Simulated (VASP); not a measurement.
A run of VASP 6.6.1:

File INCAR:

```
SYSTEM = Cd15InTe16
  PREC = Accurate
  ENCUT = 400
  EDIFF = 1E-6
  ISMEAR = 0
  SIGMA = 0.01
  LREAL = Auto
  LASPH = .True.
  NELM = 120
  ALGO = Normal
  ISIF = 2
  LWAVE = .False.
  LCHARG = .False.
  GGA = PE
  NELECT = 290.0
  NBANDS = 166
  GGA_COMPAT = .False.
```

KPOINTS

```
Automatic mesh
0
Gamma
  1 1 1
  0.25 0.25 0.25
```

Contents of POSCAR:

```
Cd15InTe16
1.0
   -6.5562488700      6.5562488700     -6.5562488700
    6.5562488700      6.5562488700      6.5562488700
    6.5562488700     -6.5562488700     -6.5562488700
Cd In Te
15 1 16
Direct
    0.0000000000      0.0000000000      0.0000000000
    0.0000000000      0.2500000000      0.7500000000
    0.0000000000      0.5000000000      0.5000000000
    0.0000000000      0.7500000000      0.2500000000
    0.2500000000      0.0000000000      0.7500000000
    0.2500000000      0.2500000000      0.5000000000
    0.2500000000      0.7500000000      0.0000000000
    0.5000000000      0.0000000000      0.5000000000
    0.5000000000      0.2500000000      0.2500000000
    0.5000000000      0.5000000000      0.0000000000
    0.5000000000      0.7500000000      0.7500000000
    0.7500000000      0.0000000000      0.2500000000
    0.7500000000      0.2500000000      0.0000000000
    0.7500000000      0.5000000000      0.7500000000
    0.7500000000      0.7500000000      0.5000000000
    0.2500000000      0.5000000000      0.2500000000
    0.0000000000      0.0000000000      0.7500000000
    0.0000000000      0.2500000000      0.5000000000
    0.0000000000      0.5000000000      0.2500000000
    0.0000000000      0.7500000000      0.0000000000
    0.2500000000      0.0000000000      0.5000000000
    0.2500000000      0.2500000000      0.2500000000
    0.2500000000      0.5000000000      0.0000000000
    0.2500000000      0.7500000000      0.7500000000
    0.5000000000      0.0000000000      0.2500000000
    0.5000000000      0.2500000000      0.0000000000
    0.5000000000      0.5000000000      0.7500000000
    0.5000000000      0.7500000000      0.5000000000
    0.7500000000      0.0000000000      0.0000000000
    0.7500000000      0.2500000000      0.7500000000
    0.7500000000      0.5000000000      0.5000000000
    0.7500000000      0.7500000000      0.2500000000
```

Potentials or basis: VASP PAW PBE potentials, release 64 (Cd, In_d, Te).

Run with:

```console
$ cat potpaw_PBE.64/Cd/POTCAR potpaw_PBE.64/In_d/POTCAR potpaw_PBE.64/Te/POTCAR > POTCAR
$ mpirun -np 1 vasp_std > vasp.out
```

Hardware: 1 thread of Intel(R) Xeon(R) 6975P-C (Granite Rapids), with other jobs on the host.

Task: Estimate the wall time of this run.

Result: Wall time 3.9 min on 1 thread of Intel(R) Xeon(R) 6975P-C (Granite Rapids), with other jobs on the host, peak memory 0.99 GiB. Counts: scf iterations 15, k points 1.
